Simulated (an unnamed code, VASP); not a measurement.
# Two plane-wave programs on Li2O

```
CELL_PARAMETERS angstrom
0.00000 2.32685 2.32685
2.32685 0.00000 2.32685
2.32685 2.32685 0.00000
ATOMIC_POSITIONS crystal
O 0.00000 0.00000 0.00000
Li 0.25000 0.25000 0.25000
Li 0.75000 0.75000 0.75000
```

Alike in both runs: task single point; functional PBE; k mesh 10 × 10 × 10; occupations gaussian, width 0.026 eV; no spin polarisation.

```csv
,VASP,unnamed code
version,VASP 6.6.1,unnamed code
potentials or method,"VASP PAW PBE potentials, release 64 (O, Li_sv)",unnamed-code PAW
plane-wave cutoff (eV),750,420
valence electrons in the cell,12,12
```

|  | VASP | unnamed code | unnamed code less VASP |
| --- | --- | --- | --- |
| gap on the k mesh at the Fermi level (eV) | 4.94 | 4.95 | +0.012 |
| least direct gap on the mesh (eV) | 5.11 | 5.11 | -0.001 |
| pressure (GPa) | -1.7 | -1.4 | +0.35 |

Cost of the runs:

- unnamed code: 0.36 s of wall time on 2 threads of an Intel Xeon 6975P-C (Granite Rapids), started by `dft run input.yaml --threads 2 --pin off --max-ram 5632MiB --backend cpu --events-out ev --progress --plain --runs-dir out`.

Each run was timed once on a host shared with other jobs, which can slow it. A time includes anything else that the run computed. The unnamed code was a development build. These times show the scale of the cost.
